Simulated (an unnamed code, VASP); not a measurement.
**TiAl3 in VASP and in the unnamed code**

```
CELL_PARAMETERS angstrom
-1.92267 1.92267 4.31140
1.92267 -1.92267 4.31140
1.92267 1.92267 -4.31140
ATOMIC_POSITIONS crystal
Ti 0.99528 0.99528 0.00000
Al 0.50870 0.50870 0.00000
Al 0.74984 0.24984 0.50000
Al 0.24984 0.74984 0.50000
```

Change from the starting cell: mode 4 (195.7 1/cm) frozen in, largest displacement +0.075 Å.

Alike in both runs: task single point; functional PBE; k mesh 18 × 18 × 18; occupations gaussian, width 0.15 eV; no spin polarisation.

|  | VASP | unnamed code |
| --- | --- | --- |
| version | VASP 6.6.1 | unnamed code |
| potentials or method | VASP PAW PBE potentials, release 64 (Ti_sv, Al) | scalar-relativistic, plane waves, PAW |
| plane-wave cutoff (eV) | 520 | 420 |
| valence electrons in the cell | 21 | 21 |

|  | VASP | unnamed code | unnamed code less VASP |
| --- | --- | --- | --- |
| gap on the k mesh at the Fermi level (eV) | none | none | - |
| pressure (GPa) | 0.0 | 0.1 | +0.08 |
| rms of the force components (eV/Å) | 0.115 | 0.115 | +0.0001 |

Atom by atom the forces differ by 0.000 eV/Å (rms over components). A gap of «none» marks a metal or a gap that the smearing closes. The functional is the same, so the differences come from potentials, cutoffs and numerics.

Run times:

|  | VASP | unnamed code |
| --- | --- | --- |
| wall time | not given | 30 s |
| run on | 1 core | 2 threads |
| processor | AMD EPYC 9R45 (Zen 5) | Arm Neoverse V1 |
| launch command | `mpirun -np 1 vasp_std > vasp.out` | `dft run input.yaml --threads 2 --pin off --max-ram 5120MiB --backend cpu --events-out ev --progress --plain --runs-dir out` |

Each run was timed once on a shared host, so it is rough. A run may also have computed things that aren't shown. The unnamed code was a development build. These times show the scale of the cost.
